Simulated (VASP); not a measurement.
## Hf4Cl3: single point with PBE

The system is Hf4Cl3.

```
Hf Cl
1.0
     6.21820    0.00000    0.00000
     0.00000    6.21820    0.00000
     0.00000    0.00000    6.21820
Hf Cl
4 3
Direct
  0.16449 0.16449 0.16449
  0.83551 0.83551 0.16449
  0.83551 0.16449 0.83551
  0.16449 0.83551 0.83551
  0.50000 0.00000 0.00000
  0.00000 0.50000 0.00000
  0.00000 0.00000 0.50000
```

The cell was generated, and may not be a known phase.

* Program: VASP 6.6.1
* Task: single point
* Functional: PBE
* Potentials or basis: VASP PAW PBE potentials, release 64 (Hf_pv, Cl)
* Cutoff: 500 eV
* k mesh: 3 × 3 × 3
* Occupations: gaussian, width 0.2 eV
* Spin: no spin polarisation
* Dipole correction: no
* Further INCAR settings: ALGO = Normal; EDIFF = 1e-06; NBANDS = 40

The pressure is 0.1 GPa and the largest force is 0.005 eV/Å. The band gap on the k mesh is zero (an odd number of electrons rules out a gap without spin polarisation).

Forces on the atoms (eV/Å):
```
Hf   0.003  0.003  0.003
Hf  -0.003 -0.003  0.003
Hf  -0.003  0.003 -0.003
Hf   0.003 -0.003 -0.003
Cl   0.000  0.000  0.000
Cl   0.000  0.000  0.000
Cl   0.000  0.000  0.000
```

Levels at points of the mesh, in eV from the Fermi level:
```tsv
k point	band 28	band 29	band 30	band 31	band 32	band 33	band 34	band 35
(0.00, 0.00, 0.00)	-0.55	-0.55	-0.55	0.05	1.10	1.53	1.53	1.53
```

Wall time 52 s on 1 thread of Intel Xeon 8481C, on a shared host, peak memory 0.31 GiB.

Caveat: spin-orbit coupling is left out, which moves the levels of the heavy elements; an odd number of electrons without spin polarisation forces a metal; a magnetic or distorted state may lie lower.
